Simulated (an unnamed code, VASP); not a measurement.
**One calculation of MgSe, two programs**

```xyz
2
Lattice="0.0000 2.5819 2.5819 2.5819 0.0000 2.5819 2.5819 2.5819 0.0000" Properties=species:S:1:pos:R:3 pbc="T T T"
Mg    0.0000    0.0000    0.0000
Se    2.5819    2.5819    2.5819
```

Change from the starting cell: hydrostatic strain -5.6%.

Alike in both runs: task single point; functional PBE; k mesh 8 × 8 × 8; occupations fermi-dirac, width 0.02 eV; no spin polarisation.

|  | VASP | unnamed code |
| --- | --- | --- |
| version | VASP 6.6.1 | unnamed code |
| potentials or method | VASP PAW PBE potentials, release 64 (Mg, Se) | plane waves, PAW |
| plane-wave cutoff (eV) | 600 | 420 |
| valence electrons in the cell | 8 | 26 |

```tsv
	VASP	unnamed code	unnamed code less VASP
gap on the k mesh at the Fermi level (eV)	2.07	2.09	+0.020
pressure (GPa)	17.4	17.5	+0.06
```

VASP's potentials hold 8 valence electrons a cell and the unnamed code's 26, so a difference there can come from the potentials and not from the codes.

How long it took:

|  | VASP | unnamed code |
| --- | --- | --- |
| wall time | not given | 0.54 s |
| run on | 1 core | 4 threads |
| processor | Intel Xeon 8259CL | Arm Neoverse V2 |
| launch command | `mpirun -np 1 vasp_std > vasp.out` | `dft run input.yaml --threads 4 --pin off --max-ram 4608MiB --backend cpu --events-out ev --progress --plain --runs-dir out` |

Each run was timed once on a host shared with other jobs, which can slow it. A run may also have computed things that aren't shown. The unnamed code was a development build.
